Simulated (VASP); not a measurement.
A run of VASP 6.6.1:

INCAR

```
SYSTEM = Ca
PREC     = Accurate       ! precision mode
ENCUT    = 500            ! plane-wave cutoff, eV
EDIFF    = 1E-6           ! SCF threshold, eV
ISMEAR   = -1             ! smearing method
SIGMA    = 0.1            ! smearing width, eV
LREAL    = .False.        ! projectors in reciprocal space
LASPH    = .True.         ! aspherical terms in the spheres
NELM     = 120            ! most SCF steps
ALGO     = Normal         ! electronic algorithm
ISIF     = 2              ! what is computed and relaxed
LWAVE    = .False.        ! write WAVECAR
LCHARG   = .False.        ! write CHGCAR
GGA      = CA             ! functional
NBANDS   = 28             ! bands
GGA_COMPAT= .False.
```

File KPOINTS:

```
Automatic mesh
0
Gamma
  7 7 2
  0 0 0
```

File POSCAR:

```
Ca
1.0
    3.9575547800      0.0000000000      0.0000000000
   -1.9787773900      3.4273429763      0.0000000000
    0.0000000000      0.0000000000     12.8694210400
Ca
4
Direct
    0.0000000000      0.0000000000      0.0000000000
    0.0000000000      0.0000000000      0.5000000000
    0.3333333333      0.6666666667      0.2500000000
    0.6666666667      0.3333333333      0.7500000000
```

Potentials or basis: VASP PAW LDA potentials, release 64 (Ca_sv).

The run is started by

```console
$ cat potpaw_LDA.64/Ca_sv/POTCAR > POTCAR
$ mpirun -np 1 vasp_std > vasp.out
```

Hardware: 1 thread of Intel(R) Xeon(R) Platinum 8259CL CPU @ 2.50GHz (Skylake/Cascade Lake), with other jobs on the host.

Problem. How long does it take, and how much memory?

Solution. Wall time 58 s on 1 thread of Intel(R) Xeon(R) Platinum 8259CL CPU @ 2.50GHz (Skylake/Cascade Lake) (shared host), peak memory 0.24 GiB. Counts: scf iterations 12, k points 16.
